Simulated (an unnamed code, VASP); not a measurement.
**Two plane-wave programs on NaCl**

```
CELL_PARAMETERS angstrom
4.26352 0.00000 0.00000
-2.13176 3.69232 0.00000
0.00000 0.00000 6.94954
ATOMIC_POSITIONS crystal
Na 0.33333 0.66667 0.00000
Na 0.66667 0.33333 0.50000
Cl 0.33333 0.66667 0.37600
Cl 0.66667 0.33333 0.87600
```

Alike in both runs: task relaxation of cell and atoms; functional revPBE; k mesh 10 × 10 × 6; occupations fermi-dirac, width 0.03 eV; no spin polarisation.

```csv
,VASP,unnamed code
version,VASP 6.6.1,unnamed code
potentials or method,"VASP PAW PBE potentials, release 64 (Na_pv, Cl)","PAW with the unnamed code's default frozen-core files, scalar-relativistic"
plane-wave cutoff (eV),600,420
valence electrons in the cell,28,32
```

|  | VASP | unnamed code | unnamed code less VASP |
| --- | --- | --- | --- |
| relaxed volume (Å³/atom) | 32.34 | 32.34 | +0.004 |
| relaxed length of the cell vector where the two differ most in proportion (Å) | 7.088 | 7.114 | +0.0261 |

VASP's potentials were made for PBE, not for revPBE. VASP's potentials hold 28 valence electrons a cell and the unnamed code's 32, so a difference there can come from the potentials and not from the codes.

Noted on VASP's run: the volume moved by over 15 %.

How long it took:

|  | VASP | unnamed code |
| --- | --- | --- |
| wall time | not given | 58 s |
| run on | 1 core | 1 thread |
| processor | Intel Xeon 6975P-C (Granite Rapids) | not recorded |
| launch command | `mpirun -np 1 vasp_std > vasp.out` | `dft run input.yaml --threads 1 --pin off --max-ram 3072MiB --backend cpu --events-out ev --progress --plain --runs-dir out` |

Each run was timed once on a shared host, so it is rough. The unnamed code's time covers its whole relaxation, of 7 steps. The unnamed code was a development build.
